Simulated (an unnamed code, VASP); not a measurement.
## S in VASP and in the unnamed code

Contents of POSCAR:

```
S
1.0
    2.0811871024      1.2015739338      3.8593119614
   -2.0811871024      1.2015739338      3.8593119614
    0.0000000000     -2.4031478676      3.8593119614
S
2
Direct
    0.2275400000      0.2275400000      0.2275400000
    0.7724600000      0.7724600000      0.7724600000
```

Contents of INCAR.step1:

```
PREC     = Accurate       # precision mode
ENCUT    = 600            # plane-wave cutoff, eV
ISMEAR   = 0              # smearing method
SIGMA    = 0.1            # smearing width, eV
LREAL    = F              # projectors in reciprocal space
LASPH    = T              # aspherical terms in the spheres
NELM     = 80             # most SCF steps
GGA      = PE             # functional
ALGO     = Normal         # electronic algorithm
EDIFF    = 1E-4           # SCF threshold, eV
LWAVE    = T              # write WAVECAR
LCHARG   = F              # write CHGCAR
```

The input INCAR.step2:

```
PREC     = Accurate       # precision mode
ENCUT    = 600            # plane-wave cutoff, eV
EDIFF    = 1E-6           # SCF threshold, eV
ISMEAR   = 0              # smearing method
SIGMA    = 0.1            # smearing width, eV
LREAL    = F              # projectors in reciprocal space
LASPH    = T              # aspherical terms in the spheres
NELM     = 80             # most SCF steps
ALGO     = Normal         # electronic algorithm
ISIF     = 3              # what is computed and relaxed
LWAVE    = F              # write WAVECAR
LCHARG   = F              # write CHGCAR
METAGGA  = R2SCAN         # meta-GGA
LMIXTAU  = T            
IBRION   = 2              # ionic algorithm
NSW      = 90             # ionic steps
EDIFFG   = -0.04          # ionic threshold
ISTART   = 1
```

Contents of KPOINTS:

```
regular mesh
0
Gamma
  6 6 6
```

Input for the unnamed code:

```yaml
crystal:
  lattice:
    - [2.0811871024, 1.2015739338, 3.8593119614]
    - [-2.0811871024, 1.2015739338, 3.8593119614]
    - [0.0, -2.4031478676, 3.8593119614]
  atoms:
    - { symbol: S, position: [0.22754, 0.22754, 0.22754] }
    - { symbol: S, position: [0.77246, 0.77246, 0.77246] }
basis:
  ecutwfc: 500
kpoints:
  mp_grid: { grid: [6, 6, 6] }
hamiltonian:
  xc: r2scan
scf:
  occupations: { method: gaussian, width: 0.1 }
  lower_state_search: "off"
output:
  forces: true
  stress: true
  eigenvalues: true
relax:
  adjacent_minimum: "off"
  f_tol: 0.04
  max_steps: 70
  cell: { stress_tol: 0.4 }
```

Alike in both runs: task relaxation of cell and atoms; functional r2SCAN; k mesh 6 × 6 × 6; occupations gaussian, width 0.1 eV; no spin polarisation.

```csv
,VASP,unnamed code
version,VASP 6.6.1,unnamed code
potentials or method,"VASP PAW PBE potentials, release 64 (S), cutoff 600 eV","scalar-relativistic, plane waves, PAW"
valence electrons in the cell,12,12
```

The unnamed code gave:

```
gap on the k mesh at the Fermi level, each at its own relaxed structure (eV) : none
relaxed volume (Å³/atom)                                                     : 22.18
relaxed length of the cell vector where the two differ most in proportion (Å)              : 4.060
```

Task: Estimate VASP's values.

Result: gap on the k mesh at the Fermi level, each at its own relaxed structure (eV): none; relaxed volume (Å³/atom): 17.01; relaxed length of the cell vector where the two differ most in proportion (Å): 3.635.

VASP's potentials were made for PBE, not for r2SCAN. A gap of «none» marks a metal or a gap that the smearing closes. One of these differences is far larger than is usual between the two programs; its cause wasn't traced.

Noted on VASP's run: the volume moved by over 15 %.
